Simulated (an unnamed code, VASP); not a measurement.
**Sc2GaAs3 in VASP and in the unnamed code**

```xyz
6
Lattice="5.0416 0.0000 0.0000 -2.5208 4.3661 0.0000 0.0000 0.0000 7.2677" Properties=species:S:1:pos:R:3 pbc="T T T"
Sc    2.5208    1.4554    3.6338
Sc    0.0000    2.9108    3.6338
Ga    0.0000    0.0000    0.0000
As    0.0000    2.9108    1.1840
As    0.0000    2.9108    6.0837
As    2.5208    1.4554    0.0000
```

Alike in both runs: functional PBE; k mesh 6 × 6 × 4; occupations gaussian, width 0.1 eV; no spin polarisation.

The unnamed code relaxed the structure, and its values are those at the end. VASP's run is a single point on that final structure, the one shown.

```csv
,VASP,unnamed code
version,VASP 6.6.1,unnamed code
potentials or method,"VASP PAW PBE potentials, release 64 (Sc_sv, Ga_d, As)","scalar-relativistic, plane waves, PAW"
plane-wave cutoff (eV),500,420
valence electrons in the cell,50,80
```

The unnamed code gave:

| Quantity | Value |
| --- | --- |
| gap on the k mesh at the Fermi level (eV) | none |
| pressure (GPa) | 0.0 |
| rms of the force components (eV/Å) | 0.000 |

**Question.** What did VASP give for the same quantities?

**Answer.** gap on the k mesh at the Fermi level (eV): none; pressure (GPa): 0.1; rms of the force components (eV/Å): 0.015.

A gap of «none» marks a metal or a gap that the smearing closes. VASP's potentials hold 50 valence electrons a cell and the unnamed code's 80, so a difference there can come from the potentials and not from the codes.

Cost of the runs:

- unnamed code: 168 s of wall time on 1 thread of an Intel Xeon at 2.5 GHz (Skylake/Cascade Lake), started by `dft run input.yaml --threads 1 --pin off --max-ram 2560MiB --backend cpu --events-out ev --progress --plain --runs-dir out`.

Each run was timed once on a host shared with other jobs, which can slow it. The unnamed code's time covers its whole relaxation, of 6 steps. The unnamed code was a development build.
